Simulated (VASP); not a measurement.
# Al3In5N8 (Cm) in VASP: notebook, part 2 of 2

VASP 6.6.1. The steps go on from the part before.

### Step 3. Single point, PBEsol

Contents of INCAR:

```
PREC     = Accurate       # precision mode
ENCUT    = 520            # plane-wave cutoff, eV
EDIFF    = 1E-6           # SCF threshold, eV
ISMEAR   = 0              # smearing method
SIGMA    = 0.02           # smearing width, eV
LREAL    = Auto         
LASPH    = T              # aspherical terms in the spheres
NELM     = 60             # most SCF steps
ALGO     = Normal         # electronic algorithm
ISIF     = 2              # what is computed and relaxed
LWAVE    = F              # write WAVECAR
LCHARG   = F              # write CHGCAR
GGA      = PS             # functional
NBANDS   = 71             # bands
```

Contents of KPOINTS:

```
regular mesh
0
Gamma
  6 6 6
```

Contents of POSCAR:

```
Al3In5N8
1.0
    0.0000000000      0.0104076424     -5.4090995504
   -6.7244977643      0.0000000029      0.0000000000
    3.3622488847      5.8872377986     -0.0111904925
Al In N
3 5 8
Direct
    0.0022334873      0.6608308059      0.3320430812
    0.0022334873      0.1712122754      0.3320430812
    0.5048849952      0.3360269775      0.1720539550
    0.0051648315      0.6683745395      0.8367490789
    0.0036521153      0.1735555131      0.8471110263
    0.5029716887      0.8380543281      0.1761086563
    0.5031353768      0.3249457410      0.6540584906
    0.5031353768      0.8291127496      0.6540584906
    0.6498838635      0.6346748216      0.3143045006
    0.6498838635      0.1796296791      0.3143045006
    0.6119620938      0.6676696476      0.8353392953
    0.6038417041      0.1811489785      0.8622979569
    0.1445892251      0.3484800623      0.1969601247
    0.0998629660      0.8484420987      0.1968841974
    0.1062824626      0.3159840904      0.6378417823
    0.1062824626      0.8218576919      0.6378417823
```

Potentials or basis: VASP PAW PBE potentials, release 64 (Al, In_d, N).

On the command line:

```sh
> cat potpaw_PBE.64/Al/POTCAR potpaw_PBE.64/In_d/POTCAR potpaw_PBE.64/N/POTCAR > POTCAR
> mpirun -np 1 vasp_std > vasp.out
```

OUTCAR:

```text
PREC = Accurate
   ENCUT = 520
   EDIFF = 1E-6
   ISMEAR = 0
   LREAL = Auto
   LASPH = T
   NELM = 60
   ISIF = 2
   GGA = PS

 ion  position               nearest neighbor table
   1  0.002  0.661  0.332-  16 1.89   9 1.91  14 1.96  13 1.98   2 3.29   8 3.29   3 3.29   5 3.30
                             3 3.31   8 3.31   6 3.33   6 3.33   4 3.38   4 3.40   5 3.48
   2  0.002  0.171  0.332-  15 1.89  10 1.91  14 1.96  13 1.98   1 3.29   7 3.29   3 3.29   5 3.30
                             3 3.31   7 3.31   6 3.33   6 3.33   4 3.38   4 3.40   5 3.48
   3  0.505  0.336  0.172-  12 1.90  10 1.91   9 1.91  13 1.95   2 3.29   1 3.29   5 3.30   8 3.31
[... 1981 lines left out ...]
  Total        0.1187808      0.1572437      0.1558160      0.0000000     -0.0191410     -0.0000000
  in kB        0.8887138      1.1764922      1.1658102      0.0000000     -0.1432125     -0.0000000
  external PRESSURE =       1.0770054 kB  Pullay stress =       0.0000000 kB

 VOLUME and BASIS-vectors are now :
 -----------------------------------------------------------------------------
  energy-cutoff  :      520.00
  volume of cell :      214.14
      direct lattice vectors                 reciprocal lattice vectors
     0.000000000  0.010407642 -5.409099550    -0.000000000 -0.000351410 -0.184874330
    -6.724497764  0.000000003  0.000000000    -0.148709991  0.084929783  0.000163413
     3.362248885  5.887237799 -0.011190492     0.000000000  0.169859566  0.000326827

 POSITION                                       TOTAL-FORCE (eV/Angst)
 -----------------------------------------------------------------------------------
     -3.32734      1.95484     -0.01580        -0.000350      0.002202     -0.000451
     -0.03491      1.95484     -0.01580         0.000350      0.002202     -0.000451
     -1.68112      1.01818     -2.73290         0.000000      0.001097      0.004267
     -1.68112      4.92619     -0.03730        -0.000000     -0.010381      0.005931
      1.68112      4.98718     -0.02923        -0.000000     -0.001179     -0.014479
     -5.04337      1.04203     -2.72259        -0.000000     -0.020952     -0.006249
[... 8 lines left out ...]
      0.01975      3.75623     -0.58203         0.001823     -0.016462      0.004413
     -3.38200      3.75623     -0.58203        -0.001823     -0.016462      0.004413
 -----------------------------------------------------------------------------------
    total drift:                                0.000005     -0.029044      0.018560

  FREE ENERGIE OF THE ION-ELECTRON SYSTEM (eV)
  ---------------------------------------------------
  free  energy   TOTEN  =      -103.9550723871 eV

  energy  without entropy=     -103.9550723871  energy(sigma->0) =     -103.95507239
```

OSZICAR:

```text
N       E                     dE             d eps       ncg     rms          rms(c)
DAV:   1     0.145532077124E+04    0.14553E+04   -0.50281E+04  9768   0.205E+03
DAV:   2     0.212161936323E+03   -0.12432E+04   -0.11833E+04  9848   0.583E+02
DAV:   3    -0.898017782178E+02   -0.30196E+03   -0.28781E+03 11205   0.252E+02
DAV:   4    -0.121112013800E+03   -0.31310E+02   -0.30978E+02 13224   0.843E+01
DAV:   5    -0.121741451179E+03   -0.62944E+00   -0.62759E+00 12928   0.141E+01    0.271E+01
DAV:   6    -0.103625319387E+03    0.18116E+02   -0.68035E+01 15464   0.655E+01    0.228E+01
DAV:   7    -0.104192204058E+03   -0.56688E+00   -0.90428E+00 11320   0.128E+01    0.633E+00
DAV:   8    -0.104026596468E+03    0.16561E+00   -0.66390E-01 15248   0.536E+00    0.443E+00
DAV:   9    -0.103958035739E+03    0.68561E-01   -0.13866E-01 15648   0.394E+00    0.785E-01
DAV:  10    -0.103954628419E+03    0.34073E-02   -0.22761E-02 14048   0.145E+00    0.572E-01
DAV:  11    -0.103954853745E+03   -0.22533E-03   -0.85569E-03 15112   0.518E-01    0.342E-01
DAV:  12    -0.103955052415E+03   -0.19867E-03   -0.11368E-03 12872   0.245E-01    0.939E-02
DAV:  13    -0.103955076455E+03   -0.24040E-04   -0.16560E-04 12912   0.123E-01    0.550E-02
DAV:  14    -0.103955075031E+03    0.14238E-05   -0.34333E-05 14408   0.424E-02    0.368E-02
DAV:  15    -0.103955073131E+03    0.18996E-05   -0.78038E-06 11416   0.168E-02    0.136E-02
DAV:  16    -0.103955072387E+03    0.74410E-06   -0.46873E-06  9984   0.180E-02
   1 F= -.10395507E+03 E0= -.10395507E+03  d E =-.112774E-13
```

Wall time 32 min (1 thread of Oxide Virtual Turin-like, shared host); peak memory 0.68 GiB.

Results:

* Free energy: -103.9551 eV
* Pressure: 0.1 GPa
* Largest force: 0.023 eV/Å
* Band gap on the k mesh: 0.77 eV

Forces in eV/Å, atoms in the order of the input:
```
Al   0.000  0.002  0.000
Al   0.000  0.002  0.000
Al   0.000  0.001  0.004
In   0.000 -0.010  0.006
In   0.000 -0.001 -0.014
In   0.000 -0.021 -0.006
In  -0.001  0.005  0.001
In   0.001  0.005  0.001
N    0.015 -0.006 -0.010
N   -0.015 -0.006 -0.010
N    0.000  0.005  0.003
N    0.000  0.019  0.011
N    0.000  0.019 -0.007
N    0.000  0.019  0.013
N    0.002 -0.016  0.004
N   -0.002 -0.016  0.004
```

Caveat: semilocal functionals underestimate gaps, and a narrow one can read as zero; the PAW data sets were made with another functional, which shifts forces and pressure a little; spin-orbit coupling is left out, which moves the levels of the heavy elements.
